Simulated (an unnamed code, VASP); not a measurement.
One calculation of AgI, two programs

The input INCAR:

```
SYSTEM = AgI
ALGO = Normal
EDIFF = 1E-7
EDIFFG = -0.005
ENCUT = 500
GGA = PE
GGA_COMPAT = .FALSE.
IBRION = 2
ISIF = 3
ISMEAR = -1
LASPH = .TRUE.
LCHARG = .FALSE.
LREAL = .FALSE.
LWAVE = .FALSE.
NELM = 120
NELMIN = 4
NSW = 100
PREC = Accurate
SIGMA = 0.05
```

The input KPOINTS:

```
k-points
0
G
  10 10 6
  0 0 0
```

POSCAR

```
AgI
1.0
    4.5558582445      0.0000000000      0.0000000000
   -2.2779291223      3.9454889758      0.0000000000
    0.0000000000      0.0000000000      7.4260489385
Ag I
2 2
Direct
    0.3333333333      0.6666666667      0.0000000000
    0.6666666667      0.3333333333      0.5000000000
    0.3333333333      0.6666666667      0.3760000000
    0.6666666667      0.3333333333      0.8760000000
```

Input for the unnamed code:

```yaml
crystal:
  lattice:
    - [4.5558582445, 0.0, 0.0]
    - [-2.2779291223, 3.9454889758, 0.0]
    - [0.0, 0.0, 7.4260489385]
  atoms:
    - { symbol: Ag, position: [0.3333333333, 0.6666666667, 0.0] }
    - { symbol: Ag, position: [0.6666666667, 0.3333333333, 0.5] }
    - { symbol: I, position: [0.3333333333, 0.6666666667, 0.376] }
    - { symbol: I, position: [0.6666666667, 0.3333333333, 0.876] }
kpoints:
  mp_grid: { grid: [10, 10, 6] }
scf:
  occupations: { method: fermi_dirac, width: 0.05 }
hamiltonian:
  xc: pbe
  pseudopotentials: { kind: paw }
output:
  forces: true
  stress: true
relax:
  f_tol: 0.005
  max_steps: 80
  cell: {}
```

Alike in both runs: task relaxation of cell and atoms; functional PBE; k mesh 10 × 10 × 6; occupations fermi-dirac, width 0.05 eV; no spin polarisation.

```csv
,VASP,unnamed code
version,VASP 6.6.1,unnamed code
potentials or method,"VASP PAW PBE potentials, release 64 (Ag, I)","PAW with the unnamed code's default frozen-core files, scalar-relativistic"
plane-wave cutoff (eV),500,420
valence electrons in the cell,36,72
```

|  | VASP | unnamed code | unnamed code less VASP |
| --- | --- | --- | --- |
| relaxed volume (Å³/atom) | 36.35 | 36.44 | +0.089 |
| relaxed length of the cell vector where the two differ most in proportion (Å) | 7.647 | 7.666 | +0.0192 |

VASP's potentials hold 36 valence electrons a cell and the unnamed code's 72, so a difference there can come from the potentials and not from the codes.

Neither program's run includes spin-orbit coupling.
